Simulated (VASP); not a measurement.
Input of a VASP 6.6.1 run:

INCAR

```
SYSTEM = SnS2
GGA = RE
LDIPOL = .TRUE.
IDIPOL = 3
DIPOL = 0.5 0.5 0.499
ISMEAR = 0
SIGMA = 0.03
LWAVE = .FALSE.
LCHARG = .FALSE.
ISIF = 0
PREC = Accurate
LASPH = .TRUE.
LREAL = .FALSE.
ALGO = Normal
EDIFF = 1E-6
NELM = 120
GGA_COMPAT = .FALSE.
ENCUT = 590
EFERMI = MIDGAP
```

Contents of KPOINTS:

```
Automatic mesh
0
Gamma
  14 14 1
  0 0 0
```

The input POSCAR:

```
SnS2
1.0
    3.6390000000      0.0000000000      0.0000000000
   -1.8195000000     -3.1514664444      0.0000000000
    0.0000000000      0.0000000000    -18.9340000000
S Sn
2 1
Direct
    0.0000000000      0.0000000000      0.4225203300
    0.3333333300      0.6666666700      0.5774796700
    0.6666666700      0.3333333300      0.4978874000
```

Potentials or basis: VASP PAW PBE potentials, release 64 (S, Sn_d).

Run with:

```console
$ cat potpaw_PBE.64/S/POTCAR potpaw_PBE.64/Sn_d/POTCAR > POTCAR
$ mpirun -np 1 vasp_std > vasp.out
```

Problem. Predict the band gap on the k mesh.

Solution. 1.66 eV (least direct gap 1.94 eV).

Problem. What does it give for the largest force?

Solution. 0.879 eV/Å.

Forces on the atoms (eV/Å):
```
S    0.000  0.000  0.879
S    0.000  0.000 -0.073
Sn   0.000  0.000 -0.806
```

Caveat: the cell differs from its parent crystal (last atom moved by 0.04 Å along z); the PAW data sets were made with another functional, which shifts forces and pressure a little; spin-orbit coupling is left out, which moves the levels of the heavy elements.

The revPBE single point behind this (3 atoms in its input) took 1.7 min of wall time on one MPI rank of AMD EPYC 9R45 (Zen 5). The host was shared, so the time is rough.
